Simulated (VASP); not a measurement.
# Al4N3 (P-43m) in VASP: single point with PBE

Aim: the single point of Al4N3 with PBE.

All numbers are computed with VASP 6.6.1; they aren't measurements. Logs are shortened: lines on timing, memory, paths and dates and some standing lists are left out, and cuts for length are marked.

### Step 1. The cell of the first run

Symmetry: P-43m, No. 215, cubic system. The conventional cell has a = 4.384 Å, b = 4.384 Å, c = 4.384 Å, α = 90.00°, β = 90.00°, γ = 90.00°. Al (site symmetry 3m) has 3 N at 1.91 Å within 2.5 Å. N (site symmetry -42m) has 4 Al at 1.91 Å within 2.5 Å.

The cell was generated, and may not be a known phase.

### Step 2. Single point, PBE

Contents of INCAR:

```
PREC     = Accurate       # precision mode
ENCUT    = 600            # plane-wave cutoff, eV
EDIFF    = 1E-6           # SCF threshold, eV
ISMEAR   = 0              # smearing method
SIGMA    = 0.2            # smearing width, eV
LREAL    = False          # projectors in reciprocal space
LASPH    = True           # aspherical terms in the spheres
NELM     = 120            # most SCF steps
ALGO     = Normal         # electronic algorithm
ISIF     = 2              # what is computed and relaxed
LWAVE    = False          # write WAVECAR
LCHARG   = False          # write CHGCAR
GGA      = PE             # functional
NBANDS   = 22             # bands
GGA_COMPAT= False
```

Contents of KPOINTS:

```
regular mesh
0
Gamma
  4 4 4
```

Contents of POSCAR:

```
Al4N3
1.0
    4.3841050185      0.0000000000      0.0000000000
    0.0000000000      4.3841050185      0.0000000000
    0.0000000000      0.0000000000      4.3841050185
Al N
4 3
Direct
    0.7463827416      0.7463827416      0.7463827416
    0.2536172584      0.2536172584      0.7463827416
    0.2536172584      0.7463827416      0.2536172584
    0.7463827416      0.2536172584      0.2536172584
    0.0000000000      0.0000000000      0.5000000000
    0.5000000000      0.0000000000      0.0000000000
    0.0000000000      0.5000000000      0.0000000000
```

Potentials or basis: VASP PAW PBE potentials, release 64 (Al, N).

Command:

```console
$ cat potpaw_PBE.64/Al/POTCAR potpaw_PBE.64/N/POTCAR > POTCAR
$ mpirun -np 1 vasp_std > vasp.out
```

OUTCAR:

```text
PREC = Accurate
   ENCUT = 600
   EDIFF = 1E-6
   ISMEAR = 0
   LREAL = False
   LASPH = True
   NELM = 120
   ISIF = 2
   GGA = PE

 ion  position               nearest neighbor table
   1  0.746  0.746  0.746-   5 1.91   6 1.91   7 1.91   2 3.06   3 3.06   4 3.06   2 3.10   3 3.10
                             2 3.10   4 3.10   3 3.10   4 3.10   3 3.14   4 3.14   2 3.14
   2  0.254  0.254  0.746-   5 1.91   6 1.91   7 1.91   1 3.06   3 3.06   4 3.06   3 3.10   4 3.10
                             1 3.10   3 3.10   1 3.10   4 3.10   3 3.14   4 3.14   1 3.14
   3  0.254  0.746  0.254-   5 1.91   6 1.91   7 1.91   1 3.06   2 3.06   4 3.06   2 3.10   4 3.10
                             1 3.10   2 3.10   1 3.10   4 3.10   2 3.14   4 3.14   1 3.14
   4  0.746  0.254  0.254-   5 1.91   6 1.91   7 1.91   1 3.06   2 3.06   3 3.06   2 3.10   3 3.10
                             1 3.10   2 3.10   1 3.10   3 3.10   2 3.14   3 3.14   1 3.14
   5  0.000  0.000  0.500-   1 1.91   2 1.91   3 1.91   4 1.91
   6  0.500  0.000  0.000-   1 1.91   2 1.91   3 1.91   4 1.91
   7  0.000  0.500  0.000-   1 1.91   2 1.91   3 1.91   4 1.91

  LATTYP: Found a simple cubic cell.
 ALAT       =     4.3841050185

  Lattice vectors:

 A1 = (   4.3841050185,   0.0000000000,   0.0000000000)
 A2 = (   0.0000000000,   4.3841050185,   0.0000000000)
 A3 = (   0.0000000000,   0.0000000000,   4.3841050185)

Analysis of symmetry for initial positions (statically):
=====================================================================
 Subroutine PRICEL returns:
 Original cell was already a primitive cell.

 Routine SETGRP: Setting up the symmetry group for a
 simple cubic supercell.

 Subroutine GETGRP returns: Found 24 space group operations
 (whereof 24 operations were pure point group operations)
 out of a pool of 48 trial point group operations.

The static configuration has the point symmetry T_d .

Analysis of symmetry for dynamics (positions and initial velocities):
=====================================================================
 Subroutine PRICEL returns:
 Original cell was already a primitive cell.

 Routine SETGRP: Setting up the symmetry group for a
 simple cubic supercell.

 Subroutine GETGRP returns: Found 24 space group operations
 (whereof 24 operations were pure point group operations)
 out of a pool of 48 trial point group operations.

The dynamic configuration has the point symmetry T_d .

 Subroutine INISYM returns: Found 24 space group operations
 (whereof 24 operations are pure point group operations),
 and found     1 'primitive' translations

----------------------------------------------------------------------------------------

                                     Primitive cell

  volume of cell :      84.2642

  direct lattice vectors                    reciprocal lattice vectors
     4.384105018  0.000000000  0.000000000     0.228096726  0.000000000  0.000000000
     0.000000000  4.384105018  0.000000000     0.000000000  0.228096726  0.000000000
     0.000000000  0.000000000  4.384105018     0.000000000  0.000000000  0.228096726

  length of vectors
     4.384105018  4.384105018  4.384105018     0.228096726  0.228096726  0.228096726

  position of ions in fractional coordinates (direct lattice)
     0.746382742  0.746382742  0.746382742
     0.253617258  0.253617258  0.746382742
     0.253617258  0.746382742  0.253617258
     0.746382742  0.253617258  0.253617258
     0.000000000  0.000000000  0.500000000
     0.500000000  0.000000000  0.000000000
     0.000000000  0.500000000  0.000000000

  ion indices of the primitive-cell ions
   primitive index   ion index
                 1           1
                 2           2
                 3           3
                 4           4
                 5           5
                 6           6
                 7           7

----------------------------------------------------------------------------------------

 KPOINTS: regular mesh

Automatic generation of k-mesh.
 Grid dimensions read from file:
 generate k-points for:    4    4    4

 Generating k-lattice:

  Cartesian coordinates                     Fractional coordinates (reciprocal lattice)
     0.057024181  0.000000000  0.000000000     0.250000000  0.000000000  0.000000000
     0.000000000  0.057024181  0.000000000     0.000000000  0.250000000  0.000000000
     0.000000000  0.000000000  0.057024181     0.000000000  0.000000000  0.250000000

  Length of vectors
     0.057024181  0.057024181  0.057024181

  Shift w.r.t. Gamma in fractional coordinates (k-lattice)
     0.000000000  0.000000000  0.000000000

 Subroutine IBZKPT returns following result:
 ===========================================

 Found     10 irreducible k-points:

 Following reciprocal coordinates:
            Coordinates               Weight
  0.000000  0.000000  0.000000      1.000000
  0.250000  0.000000  0.000000      6.000000
  0.500000  0.000000  0.000000      3.000000
  0.250000  0.250000  0.000000     12.000000
  0.500000  0.250000  0.000000     12.000000
  0.500000  0.500000  0.000000      3.000000
  0.250000  0.250000  0.250000      8.000000
  0.500000  0.250000  0.250000     12.000000
  0.500000  0.500000  0.250000      6.000000
  0.500000  0.500000  0.500000      1.000000
   k-points           NKPTS =     10   k-points in BZ     NKDIM =     10   number of bands    NBANDS=     22
   number of dos      NEDOS =    301   number of ions     NIONS =      7
   total plane-waves  NPLWV =  46656
   dimension x,y,z NGX =    36 NGY =   36 NGZ =   36
   dimension x,y,z NGXF=    72 NGYF=   72 NGZF=   72
   ions per type =               4   3
   NGX,Y,Z   is equivalent  to a cutoff of  13.65, 13.65, 13.65 a.u.
   NGXF,Y,Z  is equivalent  to a cutoff of  27.30, 27.30, 27.30 a.u.
 SYSTEM =  unknown system
   PREC   = accura    normal or accurate (medium, high low for compatibility)
   ISTART =      0    job   : 0-new  1-cont  2-samecut
   ICHARG =      2    charge: 1-file 2-atom 10-const
   ISPIN  =      1    spin polarized calculation?
   LNONCOLLINEAR =      F non collinear calculations
   LSORBIT =      F    spin-orbit coupling
   LASPH  =      T    aspherical Exc in radial PAW
   ENCUT  =  600.0 eV  44.10 Ry    6.64 a.u.   8.76  8.76  8.76*2*pi/ulx,y,z
   NELM   =    120;   NELMIN=  2; NELMDL= -5     # of ELM steps
   EDIFF  = 0.1E-05   stopping-criterion for ELM
   LREAL  =      F    real-space projection
   EDIFFG = 0.1E-04   stopping-criterion for IOM
   NSW    =      0    number of steps for IOM
   IBRION =     -1    ionic relax: 0-MD 1-quasi-New 2-CG
   NFREE  =      0    steps in history (QN), initial steepest desc. (CG)
   ISIF   =      2    stress and relaxation
   ISYM   =      2    0-nonsym 1-usesym 2-fastsym
   POTIM  = 0.5000    time-step for ionic-motion
   TEBEG  =    0.0;   TEEND  =   0.0 temperature during run
   PSTRESS=    0.0 pullay stress
   NELECT =      27.0000    total number of electrons
   NUPDOWN=      -1.0000    fix difference up-down
   EMIN   =  10.00;   EMAX   =-10.00  energy-range for DOS
   EFERMI =   0.00;   METHOD = LEGACY
   ISMEAR =     0;   SIGMA  =   0.20  broadening in eV -4-tet -1-fermi 0-gaus
   EFERMI_NEDOS =   21; number of points for ismear=-14 and -15
   IALGO  =     38    algorithm
   IMIX   =      4    mixing-type and parameters
     AMIX     =   0.40;   BMIX     =  1.00
     AMIX_MAG =   1.60;   BMIX_MAG =  1.00
  volume/ion in A,a.u.               =      12.04        81.23
  Fermi-wavevector in a.u.,A,eV,Ry     =   1.120250  2.116966 17.074783  1.254961
  Thomas-Fermi vector in A             =   2.256896
   LORBIT       =      0    0 simple, 1 ext, 2 COOP (PROOUT), +10 PAW based schemes
   GGA     = PE    functional components
   LHFCALC =     F    Hartree Fock is set to
   AEXX    =    0.0000 exact exchange contribution
   IVDW    =     0    specifies the selected vdW correction
   LEPSILON=     F    determine dielectric tensor
   LRPA    =     F    only Hartree local field effects (RPA)
 non-spin polarized calculation
 Gauss-broadening in eV      SIGMA  =   0.20
  energy-cutoff  :      600.00
  volume of cell :       84.26
 maximum number of plane-waves:      2832
 NGX is ok and might be reduce to    36

 number of electron      26.9999995 magnetization

 Free energy of the ion-electron system (eV)
  ---------------------------------------------------
  ext. energy  EPLUGINS =         0.00000000
  ---------------------------------------------------
  free energy    TOTEN  =       -46.09790339 eV

  energy without entropy =      -46.07800793  energy(sigma->0) =      -46.08795566

 E-fermi :   8.5328     XC(G=0): -10.5472

 val. band max:        8.4930974055   @ k =   0.0000   0.0000   0.0000
 cond. band min:       8.7163540480   @ k =   0.5000   0.2500   0.2500
 fundamental gap:      0.2232566424
 Fermi energy:         8.5328315273

 k-point     1 :       0.0000    0.0000    0.0000
  band No.  band energies     occupation
      1      -9.2552      2.00000
      2      -7.0943      2.00000
      3      -7.0943      2.00000
      4       0.8498      2.00000
      5       0.8498      2.00000
      6       0.8498      2.00000
[... 14 lines left out ...]
     21      13.9700      0.00000
     22      13.9700      0.00000

 k-point     2 :       0.2500    0.0000    0.0000
  band No.  band energies     occupation
      1      -9.0109      2.00000
      2      -7.4267      2.00000
      3      -7.0672      2.00000
      4       0.5881      2.00000
      5       1.1360      2.00000
      6       1.1360      2.00000
[... 14 lines left out ...]
     21      15.4223      0.00000
     22      15.4223      0.00000
[... 173 lines left out ...]
     21      14.4145      0.00000
     22      16.0170      0.00000

 k-point    10 :       0.5000    0.5000    0.5000
  band No.  band energies     occupation
      1      -7.7080      2.00000
      2      -7.7080      2.00000
      3      -7.7080      2.00000
      4      -0.4443      2.00000
      5       0.0795      2.00000
      6       0.0795      2.00000
[... 14 lines left out ...]
     21      16.2943      0.00000
     22      16.2943      0.00000

------------------------ aborting loop because EDIFF is reached ----------------------------------------

  FORCE on cell =-STRESS in cart. coord.  units (eV):
  Direction    XX          YY          ZZ          XY          YZ          ZX
  --------------------------------------------------------------------------------------
  -------------------------------------------------------------------------------------
  Total       -0.3237689     -0.3237689     -0.3237689      0.0000000      0.0000000     -0.0000000
  in kB       -6.1560611     -6.1560611     -6.1560611      0.0000000      0.0000000     -0.0000000
  external PRESSURE =      -6.1560611 kB  Pullay stress =       0.0000000 kB

 VOLUME and BASIS-vectors are now :
 -----------------------------------------------------------------------------
  energy-cutoff  :      600.00
  volume of cell :       84.26
      direct lattice vectors                 reciprocal lattice vectors
     4.384105018  0.000000000  0.000000000     0.228096726  0.000000000  0.000000000
     0.000000000  4.384105018  0.000000000     0.000000000  0.228096726  0.000000000
     0.000000000  0.000000000  4.384105018     0.000000000  0.000000000  0.228096726

 POSITION                                       TOTAL-FORCE (eV/Angst)
 -----------------------------------------------------------------------------------
      3.27222      3.27222      3.27222         0.011538      0.011538      0.011538
      1.11188      1.11188      3.27222        -0.011538     -0.011538      0.011538
      1.11188      3.27222      1.11188        -0.011538      0.011538     -0.011538
      3.27222      1.11188      1.11188         0.011538     -0.011538     -0.011538
      0.00000      0.00000      2.19205         0.000000      0.000000      0.000000
      2.19205      0.00000      0.00000         0.000000     -0.000000     -0.000000
      0.00000      2.19205      0.00000         0.000000     -0.000000     -0.000000
 -----------------------------------------------------------------------------------
    total drift:                                0.000000      0.000000      0.000000

  FREE ENERGIE OF THE ION-ELECTRON SYSTEM (eV)
  ---------------------------------------------------
  free  energy   TOTEN  =       -46.0979033860 eV

  energy  without entropy=      -46.0780079284  energy(sigma->0) =      -46.08795566
```

Wall time 20 s (1 thread of Intel Xeon (Emerald Rapids), shared host); peak memory 0.2 GiB.

What came out:

| Item | Value |
| --- | --- |
| Free energy | -46.0979 eV |
| Pressure | -0.6 GPa |
| Largest force | 0.020 eV/Å |
| Band gap on the k mesh | zero (an odd number of electrons rules out a gap without spin polarisation) |

Forces on the atoms (eV/Å):
```
Al   0.012  0.012  0.012
Al  -0.012 -0.012  0.012
Al  -0.012  0.012 -0.012
Al   0.012 -0.012 -0.012
N    0.000  0.000  0.000
N    0.000  0.000  0.000
N    0.000  0.000  0.000
```

Levels at points of the mesh, in eV from the Fermi level:
```tsv
k point	band 11	band 12	band 13	band 14	band 15	band 16
(0.00, 0.00, 0.00)	-4.02	-4.02	-4.02	-0.04	-0.04	0.55
(0.50, 0.00, 0.00)	-4.28	-4.28	-2.45	-1.86	1.96	1.96
(0.50, 0.50, 0.00)	-3.90	-3.77	-2.93	0.73	0.76	0.76
(0.50, 0.50, 0.50)	-3.87	-3.73	-3.73	2.28	2.28	2.28
```

Caveat: an odd number of electrons without spin polarisation forces a metal; a magnetic or distorted state may lie lower.

The gap in the log of VASP goes by the Fermi energy; the results here count the filled bands.